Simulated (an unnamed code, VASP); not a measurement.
**Two plane-wave programs on Mg3Zn2O5**

```
Mg Zn O
1.0
    -1.64378    1.64378   11.62330
     1.64378   -1.64378   11.62330
     1.64378    1.64378  -11.62330
Mg Zn O
3 2 5
Direct
  0.60000 0.60000 0.00000
  0.00000 0.00000 0.00000
  0.40000 0.40000 0.00000
  0.80000 0.80000 0.00000
  0.20000 0.20000 0.00000
  0.50000 0.50000 0.00000
  0.90000 0.90000 0.00000
  0.30000 0.30000 0.00000
  0.70000 0.70000 0.00000
  0.10000 0.10000 0.00000
```

Alike in both runs: task single point; functional PBE; k mesh 8 × 8 × 8; occupations gaussian, width 0.1 eV; no spin polarisation.

|  | VASP | unnamed code |
| --- | --- | --- |
| version | VASP 6.6.1 | unnamed code |
| potentials or method | VASP PAW PBE potentials, release 64 (Mg, Zn, O) | scalar-relativistic, plane waves, PAW |
| plane-wave cutoff (eV) | 520 | 420 |
| valence electrons in the cell | 60 | 84 |

The unnamed code gave:

| Property | Result |
| --- | --- |
| gap on the k mesh at the Fermi level (eV) | 0.93 |
| least direct gap on the mesh (eV) | 1.45 |
| pressure (GPa) | -22.5 |
| traceless stress, the component that is largest in VASP (GPa) | -0.06 |
| rms of the force components (eV/Å) | 0.092 |

Task: Which values does VASP return?

Result: gap on the k mesh at the Fermi level (eV): 0.91; least direct gap on the mesh (eV): 1.44; pressure (GPa): -22.7; traceless stress, the component that is largest in VASP (GPa): -0.06; rms of the force components (eV/Å): 0.097.

Atom by atom the forces differ by 0.009 eV/Å (rms over components). With one functional, cell and mesh, what is left measures potentials, basis and numerics. VASP's potentials hold 60 valence electrons a cell and the unnamed code's 84, so a difference there can come from the potentials and not from the codes.

Run times:

|  | VASP | unnamed code |
| --- | --- | --- |
| wall time | not given | 12 s |
| run on | 1 core | 4 threads |
| processor | Intel Xeon 6975P-C (Granite Rapids) | Intel Xeon at 2.5 GHz (Skylake/Cascade Lake) |
| launch command | `mpirun -np 1 vasp_std > vasp.out` | `dft run input.yaml --threads 4 --pin off --max-ram 8192MiB --backend cpu --events-out ev --progress --plain --runs-dir out` |

Each run was timed once on a host shared with other jobs, which can slow it. A run may also have computed things that aren't shown. The unnamed code was a development build.
